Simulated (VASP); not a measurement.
CaRu2O4:

```
CELL_PARAMETERS angstrom
5.20000 0.00000 0.00000
0.00000 3.00000 0.00000
0.00000 0.00000 5.30000
ATOMIC_POSITIONS crystal
Ca 0.00000 0.00000 0.50000
Ru 0.00000 0.00000 0.00000
Ru 0.50000 0.50000 0.00000
O 0.16670 0.50000 0.80000
O 0.83330 0.50000 0.20000
O 0.66670 0.00000 0.80000
O 0.33330 0.00000 0.20000
```

```yaml
Program: VASP 6.6.1
Task: relaxation of cell and atoms
Functional: PBE
Potentials_or_basis: VASP PAW PBE potentials, release 64 (Ca_sv, Ru_pv, O)
Cutoff: 600 eV
k_mesh: 3 × 4 × 2
Occupations: gaussian, width 0.15 eV
Spin: collinear spin, ferromagnetic start
Starting_moments: "[0.0, 1.0, 1.0, 0.0, 0.0, 0.0, 0.0] μB"
```

At the start: pressure 17.9 GPa; volume 11.81 Å³/atom.

**Question.** How do energy, volume and symmetry change on relaxing?

**Answer.** Over 23 steps the energy falls by 148.2 meV/atom and the volume is 12.14 Å³/atom (+2.8 %); space group P2/m (No. 10, to 0.1 Å) before and after; moment 0.00 μB per cell.

The path:
```csv
step,energy change (eV),largest force (eV/Å),pressure (GPa),volume (Å³)
1,0.0000,1.4924,17.92,82.68
2,0.1699,1.5025,-16.71,99.47
3,-0.4569,0.3026,-1.78,89.81
4,-0.4573,0.3015,-1.39,89.63
5,-0.6017,0.3741,-1.51,89.60
6,-0.7179,0.4761,-1.62,89.41
7,-0.7797,1.2172,-2.88,88.55
8,-0.7751,0.7538,-3.06,89.20
9,-0.8127,0.9787,-3.10,88.91
10,-0.8905,0.7211,-2.02,87.72
11,-0.9035,0.5673,-1.22,87.00
12,-0.9383,0.4587,-0.44,86.58
13,-0.9677,0.3136,1.20,85.78
14,-0.9681,0.3039,1.43,85.68
15,-0.9854,0.1853,-0.32,86.22
16,-0.9880,0.2138,-1.29,86.53
17,-1.0011,0.2404,-0.55,86.05
18,-1.0109,0.3339,1.00,85.12
19,-1.0193,0.2725,0.83,85.05
20,-1.0331,0.1106,0.35,84.83
21,-1.0340,0.1547,0.20,84.76
22,-1.0353,0.1228,0.17,84.82
23,-1.0372,0.0453,0.09,84.98
```

Final structure:
```yaml
crystal:
  lattice:
    - [4.59209, 0.00000, -0.01666]
    - [0.00000, 3.22168, 0.00000]
    - [-0.03088, 0.00000, 5.74450]
  atoms:
    - { symbol: Ca, position: [0.00000, 0.00000, 0.50000] }
    - { symbol: Ru, position: [0.00000, 0.00000, 0.00000] }
    - { symbol: Ru, position: [0.50000, 0.50000, 0.00000] }
    - { symbol: O, position: [0.13071, 0.50000, 0.78805] }
    - { symbol: O, position: [0.86929, 0.50000, 0.21195] }
    - { symbol: O, position: [0.63292, 0.00000, 0.79171] }
    - { symbol: O, position: [0.36708, 0.00000, 0.20829] }
```

Caveat: the k points lie up to 0.55 Å⁻¹ apart in the final cell, too coarse for converged energies and pressures of a metal; the relaxation stopped at a loose force limit of 0.08 eV/Å, so its end isn't a converged minimum.

Run time: the PBE cell relaxation behind this (7 atoms in its input) took 15 min on one MPI rank of Intel Xeon 6975P-C (Granite Rapids). Command: `mpirun -np 1 vasp_std > vasp.out`. The host was shared with other jobs.
